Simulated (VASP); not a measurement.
Input of a VASP 6.6.1 run:

File INCAR:

```
PREC = Accurate ; ENCUT = 600
EDIFF = 1E-6 ; ISMEAR = 0
SIGMA = 0.1 ; LREAL = False
LASPH = True ; NELM = 200
ALGO = Normal ; ISIF = 2
LWAVE = False ; LCHARG = False
ISPIN = 2 ; MAGMOM = 0 2.45 0 0 0
LORBIT = 11 ; LMAXMIX = 4
GGA = PE ; NBANDS = 30
GGA_COMPAT = False
```

KPOINTS

```
Automatic mesh
0
Gamma
  2 2 1
```

POSCAR

```
MgVOF2
1.0
    3.1616227380      0.0000000000      0.0000000000
   -0.0000646805      4.1238400973      0.0000000000
   -1.5455608560     -2.0539687034      4.8385784378
Mg V O F
1 1 1 2
Direct
    0.3289300000      0.3293180000      0.6560300000
    0.9977430000      0.0013330000      0.0014360000
    0.9495800000      0.4521820000      0.9028000000
    0.3393740000      0.8410370000      0.6797900000
    0.6552060000      0.1618430000      0.3224440000
```

Potentials or basis: VASP PAW PBE potentials, release 64 (Mg, V_sv, O, F).

Run with:

```sh
$ cat potpaw_PBE.64/Mg/POTCAR potpaw_PBE.64/V_sv/POTCAR potpaw_PBE.64/O/POTCAR potpaw_PBE.64/F/POTCAR > POTCAR
$ mpirun -np 1 vasp_std > vasp.out
```

Estimate the pressure.

-2.2 GPa.

Estimate the largest force.

0.329 eV/Å.

Forces in eV/Å, atoms in the order of the input:
```
Mg  -0.003  0.024 -0.246
V   -0.032 -0.012 -0.130
O    0.058  0.021  0.319
F    0.004 -0.059  0.324
F   -0.026  0.026 -0.267
```

Caveat: the k points lie up to 1.24 Å⁻¹ apart, too coarse for converged energies, forces and pressures.

Time and hardware: the PBE single point behind this (5 atoms in its input) took 58 s of wall time on one MPI rank of Intel Xeon 8481C. The host was shared with other jobs.
